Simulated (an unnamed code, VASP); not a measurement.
## One calculation of CdPb26S27, two programs

```
Cd Pb S
1.0
     0.00000    8.89725    8.89725
     8.89725    0.00000    8.89725
     8.89725    8.89725    0.00000
Cd Pb S
1 26 27
Direct
  0.00000 0.00000 0.00000
  0.00000 0.00000 0.33333
  0.00000 0.00000 0.66667
  0.00000 0.33333 0.00000
  0.00000 0.33333 0.33333
  0.00000 0.33333 0.66667
  0.00000 0.66667 0.00000
  0.00000 0.66667 0.33333
  0.00000 0.66667 0.66667
  0.33333 0.00000 0.00000
  0.33333 0.00000 0.33333
  0.33333 0.00000 0.66667
  0.33333 0.33333 0.00000
  0.33333 0.33333 0.33333
  0.33333 0.33333 0.66667
  0.33333 0.66667 0.00000
  0.33333 0.66667 0.33333
  0.33333 0.66667 0.66667
  0.66667 0.00000 0.00000
  0.66667 0.00000 0.33333
  0.66667 0.00000 0.66667
  0.66667 0.33333 0.00000
  0.66667 0.33333 0.33333
  0.66667 0.33333 0.66667
  0.66667 0.66667 0.00000
  0.66667 0.66667 0.33333
  0.66667 0.66667 0.66667
  0.16667 0.16667 0.16667
  0.16667 0.16667 0.50000
  0.16667 0.16667 0.83333
  0.16667 0.50000 0.16667
  0.16667 0.50000 0.50000
  0.16667 0.50000 0.83333
  0.16667 0.83333 0.16667
  0.16667 0.83333 0.50000
  0.16667 0.83333 0.83333
  0.50000 0.16667 0.16667
  0.50000 0.16667 0.50000
  0.50000 0.16667 0.83333
  0.50000 0.50000 0.16667
  0.50000 0.50000 0.50000
  0.50000 0.50000 0.83333
  0.50000 0.83333 0.16667
  0.50000 0.83333 0.50000
  0.50000 0.83333 0.83333
  0.83333 0.16667 0.16667
  0.83333 0.16667 0.50000
  0.83333 0.16667 0.83333
  0.83333 0.50000 0.16667
  0.83333 0.50000 0.50000
  0.83333 0.50000 0.83333
  0.83333 0.83333 0.16667
  0.83333 0.83333 0.50000
  0.83333 0.83333 0.83333
```

Alike in both runs: task electric field gradients; functional PBE; k mesh 2 × 2 × 2; occupations fermi-dirac, width 0.01 eV; no spin polarisation.

|  | VASP | unnamed code |
| --- | --- | --- |
| version | VASP 6.6.1 | unnamed code |
| potentials or method | VASP PAW PBE potentials, release 64 (Cd, Pb_d, S) | plane-wave PAW, scalar-relativistic |
| plane-wave cutoff (eV) | 520 | 420 |
| valence electrons in the cell | 538 | 546 |

VASP gave:

| Quantity | Value |
| --- | --- |
| gap on the k mesh at the Fermi level (eV) | 0.45 |
| pressure (GPa) | 1.7 |
| rms of the force components (eV/Å) | 0.097 |
| size of Vzz on the site where it differs most (V/Å²) | 20.1 |

Question: What did the unnamed code give for the same quantities?

Answer: gap on the k mesh at the Fermi level (eV): 0.45; pressure (GPa): 1.7; rms of the force components (eV/Å): 0.099; size of Vzz on the site where it differs most (V/Å²): 22.7.

Atom by atom the forces differ by 0.002 eV/Å (rms over components). VASP's potentials hold 538 valence electrons a cell and the unnamed code's 546, so a difference there can come from the potentials and not from the codes.

Spin-orbit coupling is off throughout.

Time and hardware:

- unnamed code: 52 s of wall time on 4 threads of an Arm Neoverse V2, started by `dft run input.yaml --threads 4 --pin off --max-ram 8192MiB --backend cpu --events-out ev --progress --plain --runs-dir out`.

Each run was timed once on a shared host, so it is rough. A run may also have computed things that aren't shown. The unnamed code was a development build.
